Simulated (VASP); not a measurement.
## Mn: single point with r2SCAN

Mn:

```xyz
1
Lattice="0.0000 1.7358 1.7358 1.7358 0.0000 1.7358 1.7358 1.7358 0.0000" Properties=species:S:1:pos:R:3 pbc="T T T"
Mn    0.0000    0.0000    0.0000
```

| Property | Result |
| --- | --- |
| Program | VASP 6.6.1 |
| Task | single point |
| Functional | r2SCAN |
| Potentials or basis | VASP PAW PBE potentials, release 64 (Mn_pv) |
| Cutoff | 520 eV |
| k mesh | 25 × 25 × 25 |
| Occupations | fermi-dirac, width 0.1 eV |
| Spin | no spin polarisation |
| Dipole correction | no |
| Further INCAR settings | ALGO = Normal; EDIFF = 1e-06; NBANDS = 12 |

The pressure is 0.3 GPa.

Levels at points of the mesh, in eV from the Fermi level:
```csv
k point,band 5,band 6,band 7,band 8,band 9,band 10
"(0.00, 0.00, 0.00)",-1.31,-1.31,-1.31,0.66,0.66,22.17
```

Run time: 6.1 min on 1 thread of AMD EPYC 7R43 64-Core Processor (Zen 3), on a shared host, peak memory 0.13 GiB.

Caveat: the PAW data sets were made with another functional, which shifts forces and pressure a little; the run has no spin polarisation. Spin polarisation is off, so any magnetic state and its effect on volume and gap are missing.
